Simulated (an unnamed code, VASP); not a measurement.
# BN in VASP and in the unnamed code

```
B N
1.0
     2.69008    0.00000    0.00000
    -1.34504    2.32968    0.00000
     0.00000    0.00000    6.22431
B N
2 2
Direct
  0.33333 0.66667 0.25000
  0.66667 0.33333 0.75000
  0.33333 0.66667 0.75000
  0.66667 0.33333 0.25000
```

Alike in both runs: task single point; functional LDA; k mesh 12 × 12 × 4; occupations gaussian, width 0.05 eV; no spin polarisation.

```csv
,VASP,unnamed code
version,VASP 6.6.1,unnamed code
potentials or method,"VASP PAW LDA potentials, release 64 (B, N), cutoff 520 eV","scalar-relativistic, plane waves, PAW"
valence electrons in the cell,16,16
```

|  | VASP | unnamed code | unnamed code less VASP |
| --- | --- | --- | --- |
| gap on the k mesh at the Fermi level (eV) | 3.62 | 3.63 | +0.008 |
| least direct gap on the mesh (eV) | 3.80 | 3.80 | +0.008 |

LDA's correlation is that of Perdew and Zunger in VASP and of Perdew and Wang (1992) in the unnamed code.

Cost of the runs:

- unnamed code: 1.2 s of wall time on 1 thread of an Intel Xeon 6975P-C (Granite Rapids), started by `dft run input.yaml --threads 1 --pin off --max-ram 2048MiB --backend cpu --events-out ev --progress --plain --runs-dir out`.

Each run was timed once on a host shared with other jobs, which can slow it. A run may also have computed things that aren't shown. The unnamed code was a development build. These times show the scale of the cost.
